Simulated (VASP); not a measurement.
# GaSb3 (P3m1) in VASP: relaxation of cell and atoms with PBE

Aim: the relaxation of cell and atoms of GaSb3 with PBE.

Everything below comes from runs of VASP 6.6.1. Logs are shortened: lines on timing, memory, paths and dates and some standing lists are left out, and cuts for length are marked.

### Step 1. The cell of the first run

Symmetry: P3m1, No. 156, trigonal system. Conventional cell: a = 4.200 Å, b = 4.200 Å, c = 7.200 Å, α = 90.00°, β = 90.00°, γ = 120.00°. Ga (site symmetry 3m) has 4 Sb at 2.60 to 2.68 Å within 3.4 Å. Within 3.4 Å of Sb (site symmetry 3m) lie 3 Ga at 2.60 Å and 3 Sb at 3.26 Å. Sb (site symmetry 3m) has 1 Ga at 2.68 Å and 3 Sb at 2.80 Å within 3.5 Å. Within 3.7 Å of Sb (site symmetry 3m) lie 6 Sb at 2.80 to 3.26 Å.

### Step 2. Relaxation of cell and atoms, PBE

File INCAR:

```
ALGO = Normal ; EDIFF = 1E-7
EDIFFG = -0.08 ; ENCUT = 500
GGA = PE ; GGA_COMPAT = False
IBRION = 2 ; ISIF = 3
ISMEAR = 0 ; LASPH = True
LCHARG = False ; LREAL = False
LWAVE = False ; NELM = 120
NELMIN = 4 ; NSW = 36
PREC = Accurate ; SIGMA = 0.2
```

File KPOINTS:

```
k-points
0
Gamma
  5 5 3
```

File POSCAR:

```
GaSb3
1.0
    4.2000000000      0.0000000000      0.0000000000
   -2.1000000000      3.6373067000      0.0000000000
    0.0000000000      0.0000000000      7.2000000000
Ga Sb
1 3
Direct
    0.3333333300      0.6666666700      0.1310000000
    0.0000000000      0.0000000000      0.0000000000
    0.3333333300      0.6666666700      0.5030000000
    0.6666666700      0.3333333300      0.6970000000
```

Potentials or basis: VASP PAW PBE potentials, release 64 (Ga_d, Sb).

On the command line:

```bash
cat potpaw_PBE.64/Ga_d/POTCAR potpaw_PBE.64/Sb/POTCAR > POTCAR
mpirun -np 1 vasp_std > vasp.out
```

OUTCAR:

```text
EDIFF = 1E-7
   EDIFFG = -0.08
   ENCUT = 500
   GGA = PE
   IBRION = 2
   ISIF = 3
   ISMEAR = 0
   LASPH = True
   LREAL = False
   NELM = 120
   NELMIN = 4
   NSW = 36
   PREC = Accurate

 ion  position               nearest neighbor table
   1  0.333  0.667  0.131-   2 2.60   2 2.60   2 2.60   3 2.68
   2  0.000  0.000  0.000-   1 2.60   1 2.60   1 2.60   4 3.26   4 3.26   4 3.26
   3  0.333  0.667  0.503-   1 2.68   4 2.80   4 2.80   4 2.80
   4  0.667  0.333  0.697-   3 2.80   3 2.80   3 2.80   2 3.26   2 3.26   2 3.26

  LATTYP: Found a hexagonal cell.
 ALAT       =     4.2000000000
 C/A-ratio  =     1.7142857143

  Lattice vectors:

 A1 = (   4.2000000000,   0.0000000000,   0.0000000000)
 A2 = (  -2.1000000000,   3.6373067000,   0.0000000000)
 A3 = (   0.0000000000,   0.0000000000,   7.2000000000)

Analysis of symmetry for initial positions (statically):
=====================================================================
 Subroutine PRICEL returns:
 Original cell was already a primitive cell.

 Routine SETGRP: Setting up the symmetry group for a
 hexagonal supercell.

 Subroutine GETGRP returns: Found  6 space group operations
 (whereof  6 operations were pure point group operations)
 out of a pool of 24 trial point group operations.

The static configuration has the point symmetry C_3v.

Analysis of symmetry for dynamics (positions and initial velocities):
=====================================================================
 Subroutine PRICEL returns:
 Original cell was already a primitive cell.

 Routine SETGRP: Setting up the symmetry group for a
 hexagonal supercell.

 Subroutine GETGRP returns: Found  6 space group operations
 (whereof  6 operations were pure point group operations)
 out of a pool of 24 trial point group operations.

The dynamic configuration has the point symmetry C_3v.

 Subroutine INISYM returns: Found  6 space group operations
 (whereof  6 operations are pure point group operations),
 and found     1 'primitive' translations

----------------------------------------------------------------------------------------

                                     Primitive cell

  volume of cell :     109.9922

  direct lattice vectors                    reciprocal lattice vectors
     4.200000000  0.000000000  0.000000000     0.238095238  0.137464350  0.000000000
    -2.100000000  3.637306700  0.000000000     0.000000000  0.274928699  0.000000000
     0.000000000  0.000000000  7.200000000     0.000000000  0.000000000  0.138888889

  length of vectors
     4.200000000  4.200000004  7.200000000     0.274928700  0.274928699  0.138888889

  position of ions in fractional coordinates (direct lattice)
     0.333333330  0.666666670  0.131000000
     0.000000000  0.000000000  0.000000000
     0.333333330  0.666666670  0.503000000
     0.666666670  0.333333330  0.697000000

  ion indices of the primitive-cell ions
   primitive index   ion index
                 1           1
                 2           2
                 3           3
                 4           4

----------------------------------------------------------------------------------------

 KPOINTS: k-points

Automatic generation of k-mesh.
 Grid dimensions read from file:
 generate k-points for:    5    5    3

 Generating k-lattice:

  Cartesian coordinates                     Fractional coordinates (reciprocal lattice)
     0.047619048  0.027492870  0.000000000     0.200000000 -0.000000000  0.000000000
     0.000000000  0.054985740  0.000000000     0.000000000  0.200000000  0.000000000
     0.000000000  0.000000000  0.046296296     0.000000000  0.000000000  0.333333333

  Length of vectors
     0.054985740  0.054985740  0.046296296

  Shift w.r.t. Gamma in fractional coordinates (k-lattice)
     0.000000000  0.000000000  0.000000000

 Subroutine IBZKPT returns following result:
 ===========================================

 Found     12 irreducible k-points:

 Following reciprocal coordinates:
            Coordinates               Weight
  0.000000  0.000000  0.000000      1.000000
  0.200000 -0.000000  0.000000      6.000000
  0.400000 -0.000000  0.000000      6.000000
  0.200000  0.200000  0.000000      6.000000
  0.400000  0.200000  0.000000      6.000000
  0.000000  0.000000  0.333333      2.000000
  0.200000 -0.000000  0.333333      6.000000
  0.000000  0.200000  0.333333      6.000000
  0.400000 -0.000000  0.333333      6.000000
  0.000000  0.400000  0.333333      6.000000
  0.200000  0.200000  0.333333     12.000000
  0.400000  0.200000  0.333333     12.000000
   k-points           NKPTS =     12   k-points in BZ     NKDIM =     12   number of bands    NBANDS=     18
   number of dos      NEDOS =    301   number of ions     NIONS =      4
   total plane-waves  NPLWV =  55296
   dimension x,y,z NGX =    32 NGY =   32 NGZ =   54
   dimension x,y,z NGXF=    64 NGYF=   64 NGZF=  108
   ions per type =               1   3
   NGX,Y,Z   is equivalent  to a cutoff of  12.67, 12.67, 12.47 a.u.
   NGXF,Y,Z  is equivalent  to a cutoff of  25.33, 25.33, 24.94 a.u.
 SYSTEM =  unknown system
   PREC   = accura    normal or accurate (medium, high low for compatibility)
   ISTART =      0    job   : 0-new  1-cont  2-samecut
   ICHARG =      2    charge: 1-file 2-atom 10-const
   ISPIN  =      1    spin polarized calculation?
   LNONCOLLINEAR =      F non collinear calculations
   LSORBIT =      F    spin-orbit coupling
   LASPH  =      T    aspherical Exc in radial PAW
   ENCUT  =  500.0 eV  36.75 Ry    6.06 a.u.   7.66  7.66 13.13*2*pi/ulx,y,z
   NELM   =    120;   NELMIN=  4; NELMDL= -5     # of ELM steps
   EDIFF  = 0.1E-06   stopping-criterion for ELM
   LREAL  =      F    real-space projection
   EDIFFG = -.8E-01   stopping-criterion for IOM
   NSW    =     36    number of steps for IOM
   IBRION =      2    ionic relax: 0-MD 1-quasi-New 2-CG
   NFREE  =      1    steps in history (QN), initial steepest desc. (CG)
   ISIF   =      3    stress and relaxation
   ISYM   =      2    0-nonsym 1-usesym 2-fastsym
   POTIM  = 0.5000    time-step for ionic-motion
   TEBEG  =    0.0;   TEEND  =   0.0 temperature during run
   PSTRESS=    0.0 pullay stress
   NELECT =      28.0000    total number of electrons
   NUPDOWN=      -1.0000    fix difference up-down
   EMIN   =  10.00;   EMAX   =-10.00  energy-range for DOS
   EFERMI =   0.00;   METHOD = LEGACY
   ISMEAR =     0;   SIGMA  =   0.20  broadening in eV -4-tet -1-fermi 0-gaus
   EFERMI_NEDOS =   21; number of points for ismear=-14 and -15
   IALGO  =     38    algorithm
   IMIX   =      4    mixing-type and parameters
     AMIX     =   0.40;   BMIX     =  1.00
     AMIX_MAG =   1.60;   BMIX_MAG =  1.00
  volume/ion in A,a.u.               =      27.50       185.57
  Fermi-wavevector in a.u.,A,eV,Ry     =   1.037545  1.960676 14.646666  1.076500
  Thomas-Fermi vector in A             =   2.171988
   LORBIT       =      0    0 simple, 1 ext, 2 COOP (PROOUT), +10 PAW based schemes
   GGA     = PE    functional components
   LHFCALC =     F    Hartree Fock is set to
   AEXX    =    0.0000 exact exchange contribution
   IVDW    =     0    specifies the selected vdW correction
   LEPSILON=     F    determine dielectric tensor
   LRPA    =     F    only Hartree local field effects (RPA)
 conjugate gradient relaxation of ions
 non-spin polarized calculation
 Gauss-broadening in eV      SIGMA  =   0.20
  energy-cutoff  :      500.00
  volume of cell :      109.99
 maximum number of plane-waves:      2817
 NGX is ok and might be reduce to    32

--------------------------------------- Ionic step        1  -------------------------------------------

 number of electron      27.9999998 magnetization

 Free energy of the ion-electron system (eV)
  ---------------------------------------------------
  ext. energy  EPLUGINS =         0.00000000
  ---------------------------------------------------
  free energy    TOTEN  =       -14.92679942 eV

  energy without entropy =      -14.92480898  energy(sigma->0) =      -14.92580420

------------------------ aborting loop because EDIFF is reached ----------------------------------------

  FORCE on cell =-STRESS in cart. coord.  units (eV):
  Direction    XX          YY          ZZ          XY          YZ          ZX
  --------------------------------------------------------------------------------------
  -------------------------------------------------------------------------------------
  Total        6.3137078      6.3137078      3.9246811      0.0000000      0.0000000      0.0000000
  in kB       91.9672820     91.9672822     57.1680331      0.0000000      0.0000000      0.0000000
  external PRESSURE =      80.3675324 kB  Pullay stress =       0.0000000 kB

 VOLUME and BASIS-vectors are now :
 -----------------------------------------------------------------------------
  energy-cutoff  :      500.00
  volume of cell :      109.99
      direct lattice vectors                 reciprocal lattice vectors
     4.200000000  0.000000000  0.000000000     0.238095238  0.137464350  0.000000000
    -2.100000000  3.637306700  0.000000000     0.000000000  0.274928699  0.000000000
     0.000000000  0.000000000  7.200000000     0.000000000  0.000000000  0.138888889

 POSITION                                       TOTAL-FORCE (eV/Angst)
 -----------------------------------------------------------------------------------
     -0.00000      2.42487      0.94320        -0.000000      0.000000      0.298028
      0.00000      0.00000      0.00000         0.000000      0.000000      0.035949
     -0.00000      2.42487      3.62160         0.000000     -0.000000     -1.125137
      2.10000      1.21244      5.01840        -0.000000      0.000000      0.791161
 -----------------------------------------------------------------------------------
    total drift:                                0.000011     -0.000007     -0.001585

  FREE ENERGIE OF THE ION-ELECTRON SYSTEM (eV)
  ---------------------------------------------------
  free  energy   TOTEN  =       -14.9267994181 eV

  energy  without entropy=      -14.9248089808  energy(sigma->0) =      -14.92580420

--------------------------------------- Ionic step        2  -------------------------------------------

 number of electron      28.0000015 magnetization

 E-fermi :   4.5644     XC(G=0):  -8.7906

 val. band max:        4.3384267465   @ k =   0.2000  -0.0000   0.3333
 cond. band min:       4.7459376212   @ k =   0.0000   0.0000   0.3333
 fundamental gap:      0.4075108746
 Fermi energy:         4.5643788559

 k-point     1 :       0.0000    0.0000    0.0000
  band No.  band energies     occupation
      1     -10.1795      2.00000
      2     -10.1409      2.00000
      3     -10.1409      2.00000
      4     -10.1113      2.00000
      5     -10.1113      2.00000
      6      -6.7008      2.00000
[... 10 lines left out ...]
     17       6.3042      0.00000
     18       6.7875      0.00000
[... 365 lines left out ...]
 POSITION                                       TOTAL-FORCE (eV/Angst)
 -----------------------------------------------------------------------------------
     -0.00000      2.54866      0.95378         0.000000     -0.000000      0.059314
      0.00000      0.00000      0.04525         0.000000      0.000000      0.098005
     -0.00000      2.54866      3.71013        -0.000000      0.000000     -0.148670
      2.20720      1.27433      5.17114        -0.000000     -0.000000     -0.008649
 -----------------------------------------------------------------------------------
    total drift:                                0.000010     -0.000006      0.000256

  FREE ENERGIE OF THE ION-ELECTRON SYSTEM (eV)
  ---------------------------------------------------
  free  energy   TOTEN  =       -15.2877777798 eV

  energy  without entropy=      -15.2822846856  energy(sigma->0) =      -15.28503123

--------------------------------------- Ionic step        6  -------------------------------------------

 number of electron      27.9999997 magnetization

 Free energy of the ion-electron system (eV)
  ---------------------------------------------------
  ext. energy  EPLUGINS =         0.00000000
  ---------------------------------------------------
  free energy    TOTEN  =       -15.28985677 eV

  energy without entropy =      -15.28461000  energy(sigma->0) =      -15.28723338

 E-fermi :   5.2816     XC(G=0):  -9.0597

 val. band max:        5.0230047751   @ k =   0.2000  -0.0000   0.3333
 cond. band min:       5.4620577799   @ k =   0.0000   0.0000   0.0000
 fundamental gap:      0.4390530048
 Fermi energy:         5.2816031009

 k-point     1 :       0.0000    0.0000    0.0000
  band No.  band energies     occupation
      1      -9.5979      2.00000
      2      -9.5561      2.00000
      3      -9.5561      2.00000
      4      -9.5218      2.00000
      5      -9.5218      2.00000
      6      -6.5107      2.00000
[... 10 lines left out ...]
     17       7.0150      0.00000
     18       7.4291      0.00000
[... 251 lines left out ...]
 POSITION                                       TOTAL-FORCE (eV/Angst)
 -----------------------------------------------------------------------------------
     -0.00000      2.54907      0.95221        -0.000000     -0.000000      0.037141
      0.00000     -0.00000      0.05634         0.000000     -0.000000      0.047633
     -0.00000      2.54907      3.69147         0.000000      0.000000     -0.068402
      2.20756      1.27453      5.15377         0.000000      0.000000     -0.016371
 -----------------------------------------------------------------------------------
    total drift:                                0.000010     -0.000006      0.000395

  FREE ENERGIE OF THE ION-ELECTRON SYSTEM (eV)
  ---------------------------------------------------
  free  energy   TOTEN  =       -15.2898567667 eV

  energy  without entropy=      -15.2846100023  energy(sigma->0) =      -15.28723338

 reached required accuracy - stopping structural energy minimisation
```

Run time: 1.9 min. Hardware: 1 thread of Intel Xeon (Emerald Rapids), shared host; peak memory 0.24 GiB.

Results:

```yaml
Free_energy: -15.2899 eV
Relaxed_volume: 31.24 Å³/atom
Relaxed_cell: a = 4.415 Å, b = 4.415 Å, c = 7.403 Å, α = 90.00°, β = 90.00°, γ = 120.00°
Space_group_after_relaxing_to_0.1_Å: P3m1 (No. 156)
Energy_gained_by_relaxing: 90.8 meV/atom
Ionic_steps: 6
Pressure_after_relaxing: 0.0 GPa
Largest_force_after_relaxing: 0.068 eV/Å
Band_gap_on_the_k_mesh: 0.44 eV (least direct gap 0.63 eV)
```

Forces on the atoms (eV/Å):
```
Ga   0.000  0.000  0.037
Sb   0.000  0.000  0.048
Sb   0.000  0.000 -0.068
Sb   0.000  0.000 -0.016
```

Step by step:
| step | energy change (eV) | largest force (eV/Å) | pressure (GPa) | volume (Å³) |
| --- | --- | --- | --- | --- |
| 1 | 0.0000 | 1.1251 | 8.04 | 109.99 |
| 2 | -0.2392 | 0.5780 | -2.95 | 133.41 |
| 3 | -0.3488 | 0.2821 | 0.08 | 123.89 |
| 4 | -0.3547 | 0.2289 | 0.02 | 124.28 |
| 5 | -0.3610 | 0.1487 | -0.09 | 125.28 |
| 6 | -0.3631 | 0.0684 | 0.00 | 124.98 |

Final structure:
```yaml
crystal:
  lattice:
    - [4.41512, 0.00000, 0.00000]
    - [-2.20756, 3.82360, 0.00000]
    - [0.00000, 0.00000, 7.40329]
  atoms:
    - { symbol: Ga, position: [0.33333, 0.66667, 0.12862] }
    - { symbol: Sb, position: [0.00000, 0.00000, 0.00761] }
    - { symbol: Sb, position: [0.33333, 0.66667, 0.49863] }
    - { symbol: Sb, position: [0.66667, 0.33333, 0.69615] }
```

Caveat: spin-orbit coupling is left out, which moves the levels of the heavy elements; the relaxation stopped at a loose force limit of 0.08 eV/Å, so its end isn't a converged minimum.
